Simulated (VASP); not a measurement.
Write the native input for VASP 6.6.1 that does the following.

| Quantity | Value |
| --- | --- |
| Task | single point |
| Functional | PBE |
| Potentials or basis | VASP PAW PBE potentials, release 64 (Ti_sv, Ge_d, Mo_sv) |
| Cutoff | 520 eV |
| k mesh | 6 × 4 × 4 |
| Occupations | gaussian, width 0.2 eV |
| Spin | no spin polarisation |
| Dipole correction | no |
| Further INCAR settings | ALGO = Normal; EDIFF = 1e-06; NBANDS = 95 |

The structure of TiGe8Mo3 lies in POSCAR:

```
TiGe8Mo3
1.0
   -2.3639818000      0.0000000000      4.1758406000
   -4.7315603000      4.7279762000      0.0000000000
   -4.7315603000     -4.7279762000      0.0000000000
Ti Ge Mo
1 8 3
Direct
    0.0000000000      0.0000000000      0.0000000000
    0.3224740000      0.1704890000      0.6684880000
    0.3231960000      0.6680110000      0.6680110000
    0.3224740000      0.6684880000      0.1704890000
    0.3261940000      0.1699390000      0.1699390000
    0.6775260000      0.3315120000      0.8295110000
    0.6738060000      0.8300610000      0.8300610000
    0.6775260000      0.8295110000      0.3315120000
    0.6768040000      0.3319890000      0.3319890000
    0.0000000000      0.5000000000      0.0000000000
    0.0000000000      1.0000000000      0.5000000000
    0.0000000000      0.5000000000      0.5000000000
```

One way to write it, as run:

INCAR

```
PREC = Accurate ; ENCUT = 520
EDIFF = 1E-6 ; ISMEAR = 0
SIGMA = 0.2 ; LREAL = F
LASPH = T ; NELM = 100
ALGO = Normal ; ISIF = 2
LWAVE = F ; LCHARG = F
GGA = PE ; NBANDS = 95
```

KPOINTS

```
Automatic mesh
0
Gamma
  6 4 4
```

Potentials or basis: VASP PAW PBE potentials, release 64 (Ti_sv, Ge_d, Mo_sv).

Launch:

```bash
$ cat potpaw_PBE.64/Ti_sv/POTCAR potpaw_PBE.64/Ge_d/POTCAR potpaw_PBE.64/Mo_sv/POTCAR > POTCAR
$ mpirun -np 1 vasp_std > vasp.out
```

It gave:

```yaml
Pressure: 0.3 GPa
Largest_force: 0.034 eV/Å
Band_gap_on_the_k_mesh: zero (bands 83 and 84 overlap by 1.18 eV)
```

Run time: 28 min on 1 thread of Intel Xeon 8259CL (shared host), peak memory 0.59 GiB.
